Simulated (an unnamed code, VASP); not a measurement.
# Hf: VASP beside the unnamed code

Contents of INCAR:

```
SYSTEM = Hf
ALGO     = Normal         ! electronic algorithm
EDIFF    = 1E-6           ! SCF threshold, eV
EDIFFG   = -0.002         ! ionic threshold
ENCUT    = 600            ! plane-wave cutoff, eV
IBRION   = 2              ! ionic algorithm
ISIF     = 3              ! what is computed and relaxed
ISMEAR   = 0              ! smearing method
LASPH    = .TRUE.         ! aspherical terms in the spheres
LCHARG   = .FALSE.        ! write CHGCAR
LREAL    = .FALSE.        ! projectors in reciprocal space
LWAVE    = .FALSE.        ! write WAVECAR
NELM     = 100            ! most SCF steps
NSW      = 100            ! ionic steps
PREC     = Accurate       ! precision mode
SIGMA    = 0.1            ! smearing width, eV
```

KPOINTS

```
k-points
0
G
  12 12 8
  0 0 0
```

The input POSCAR:

```
Hf
1.0
    3.1923846300      0.0000000000      0.0000000000
   -1.5961923200      2.7646861900      0.0000000000
    0.0000000000      0.0000000000      5.0450416400
Hf
2
Direct
    0.3333333300      0.6666666700      0.2500000000
    0.6666666700      0.3333333300      0.7500000000
```

Input for the unnamed code:

```yaml
crystal:
  lattice:
    - [3.19238463, 0.0, 0.0]
    - [-1.59619232, 2.76468619, 0.0]
    - [0.0, 0.0, 5.04504164]
  atoms:
    - { symbol: Hf, position: [0.33333333, 0.66666667, 0.25] }
    - { symbol: Hf, position: [0.66666667, 0.33333333, 0.75] }
basis:
  ecutwfc: 600.0
kpoints:
  mp_grid: { grid: [12, 12, 8] }
hamiltonian:
  xc: lda
  pseudopotentials: { kind: paw, paw: { folder: soft_1 } }
scf:
  occupations: { method: gaussian, width: 0.1 }
output:
  forces: true
  stress: true
  eigenvalues: true
  write_density: true
  write_potential: true
  elf: true
  volumetric_format: npy
relax:
  adjacent_minimum: "off"
  f_tol: 0.002
  max_steps: 80
  cell: { stress_tol: 0.02 }
```

Alike in both runs: task relaxation of cell and atoms; functional LDA; k mesh 12 × 12 × 8; occupations gaussian, width 0.1 eV; no spin polarisation.

```csv
,VASP,unnamed code
version,VASP 6.6.1,unnamed code
potentials or method,"VASP PAW LDA potentials, release 64 (Hf_pv), cutoff 600 eV","scalar-relativistic, plane waves, PAW"
valence electrons in the cell,20,52
```

|  | VASP | unnamed code | unnamed code less VASP |
| --- | --- | --- | --- |
| gap on the k mesh at the Fermi level, each at its own relaxed structure (eV) | none | none | - |
| relaxed volume (Å³/atom) | 20.84 | 20.82 | -0.015 |
| relaxed cell length with the largest relative difference (Å) | 3.119 | 3.118 | -0.0011 |

LDA's correlation is that of Perdew and Zunger in VASP and of Perdew and Wang (1992) in the unnamed code. A gap of «none» marks a metal or a gap that the smearing closes. VASP's potentials hold 20 valence electrons a cell and the unnamed code's 52, so a difference there can come from the potentials and not from the codes.

Spin-orbit coupling is off throughout.

Cost of the runs:

- unnamed code: 25 s of wall time on 4 threads of an Intel Xeon Platinum 8259CL (Skylake/Cascade Lake), started by `dft run input.yaml --threads 4 --pin off --max-ram 10240MiB --backend cpu --events-out ev --progress --plain --runs-dir out`.

Each time is that of a single run on a shared host, so it is rough. The unnamed code's time covers its whole relaxation, of 6 steps. The unnamed code was a development build. These times show the scale of the cost.
